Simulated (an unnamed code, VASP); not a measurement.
**Two plane-wave programs on BeZn2Se3**

Contents of INCAR:

```
  ALGO = Normal
  EDIFF = 1E-6
  EDIFFG = -0.04
  ENCUT = 600
  GGA = PE
  IBRION = 2
  ISIF = 3
  ISMEAR = 0
  LASPH = True
  LCHARG = False
  LREAL = False
  LWAVE = False
  NELM = 60
  NSW = 90
  PREC = Accurate
  SIGMA = 0.1
```

File KPOINTS:

```
k-points
0
Gamma
  3 3 6
```

Contents of POSCAR:

```
BeZn2Se3
1.0
    5.9566957900      0.0000000000      0.0000000000
   -2.9783478900      5.1586498700      0.0000000000
    0.0000000000      0.0000000000      3.4526187900
Be Zn Se
1 2 3
Direct
    0.0000000000      0.0000000000      0.0000000000
    0.3333333300      0.6666666700      0.0000000000
    0.6666666700      0.3333333300      0.0000000000
    0.5000000000      0.0000000000      0.5000000000
    0.5000000000      0.5000000000      0.5000000000
    0.0000000000      0.5000000000      0.5000000000
```

Input for the unnamed code:

```yaml
crystal:
  lattice:
    - [5.95669579, 0.0, 0.0]
    - [-2.97834789, 5.15864987, 0.0]
    - [0.0, 0.0, 3.45261879]
  atoms:
    - { symbol: Be, position: [0.0, 0.0, 0.0] }
    - { symbol: Zn, position: [0.33333333, 0.66666667, 0.0] }
    - { symbol: Zn, position: [0.66666667, 0.33333333, 0.0] }
    - { symbol: Se, position: [0.5, 0.0, 0.5] }
    - { symbol: Se, position: [0.5, 0.5, 0.5] }
    - { symbol: Se, position: [0.0, 0.5, 0.5] }
basis:
  ecutwfc: 420
kpoints:
  mp_grid: { grid: [3, 3, 6] }
hamiltonian:
  xc: pbe
scf:
  occupations: { method: gaussian, width: 0.1 }
  lower_state_search: "off"
output:
  forces: true
  stress: true
  eigenvalues: true
relax:
  adjacent_minimum: "off"
  f_tol: 0.04
  max_steps: 70
  cell: { stress_tol: 0.4 }
```

Change from the starting cell: species swapped into the GdCo3B2 type (P6/mmm, No. 191).

Alike in both runs: task relaxation of cell and atoms; functional PBE; k mesh 3 × 3 × 6; occupations gaussian, width 0.1 eV; no spin polarisation.

|  | VASP | unnamed code |
| --- | --- | --- |
| version | VASP 6.6.1 | unnamed code |
| potentials or method | VASP PAW PBE potentials, release 64 (Be, Zn, Se), cutoff 600 eV | scalar-relativistic, plane waves, PAW |
| valence electrons in the cell | 44 | 74 |

```csv
,VASP,unnamed code,unnamed code less VASP
"gap on the k mesh at the Fermi level, each at its own relaxed structure (eV)",none,none,-
relaxed volume (Å³/atom),22.68,22.67,-0.016
relaxed cell length with the largest relative difference (Å),3.764,3.758,-0.0065
```

A gap of «none» marks a metal or a gap that the smearing closes. VASP's potentials hold 44 valence electrons a cell and the unnamed code's 74, so a difference there can come from the potentials and not from the codes.

The k mesh is coarse, so the values compare programs but aren't converged. Noted on VASP's run: the volume moved by over 15 %.

Time and hardware:

|  | unnamed code | VASP |
| --- | --- | --- |
| wall time | 22 s | not given |
| run on | 1 thread | 1 core |
| processor | Intel Xeon at 2.7 GHz | Intel Xeon 8259CL |
| launch command | `dft run input.yaml --threads 1 --pin off --max-ram 2560MiB --backend cpu --events-out ev --progress --plain --runs-dir out` | `mpirun -np 1 vasp_std > vasp.out` |

Each time is that of a single run on a host shared with other jobs, which can slow it. The unnamed code's time covers its whole relaxation, of 5 steps. The unnamed code was a development build.
